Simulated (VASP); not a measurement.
A run of VASP 6.6.1:

File INCAR:

```
SYSTEM = ZrN
PREC = Accurate
ENCUT = 600
EDIFF = 1E-6
ISMEAR = 1
SIGMA = 0.05
LREAL = .False.
LASPH = .True.
NELM = 120
ALGO = Normal
ISIF = 2
LWAVE = .False.
LCHARG = .True.
GGA = B5
ALDAX = 1.0
AGGAX = 1.0
AGGAC = 1.0
ALDAC = 0.0
LELF = .True.
LVHAR = .True.
NBANDS = 16
GGA_COMPAT = .False.
```

KPOINTS

```
Automatic mesh
0
Gamma
  11 11 11
  0 0 0
```

The input POSCAR:

```
ZrN
1.0
    0.0000000000      2.3000000000      2.3000000000
    2.3000000000      0.0000000000      2.3000000000
    2.3000000000      2.3000000000      0.0000000000
Zr N
1 1
Direct
    0.5000000000      0.5000000000      0.5000000000
    0.0000000000      0.0000000000      0.0000000000
```

Potentials or basis: VASP PAW PBE potentials, release 64 (Zr_sv, N).

Run with:

```bash
$ cat potpaw_PBE.64/Zr_sv/POTCAR potpaw_PBE.64/N/POTCAR > POTCAR
$ mpirun -np 1 vasp_std > vasp.out
```

Hardware: 1 thread of Intel Xeon 8259CL, on a shared host.

**Question.** Estimate the wall time of this run.

**Answer.** Wall time 28 s on 1 thread of Intel Xeon 8259CL, on a shared host, peak memory 0.18 GiB. Counts: scf iterations 13, k points 56.
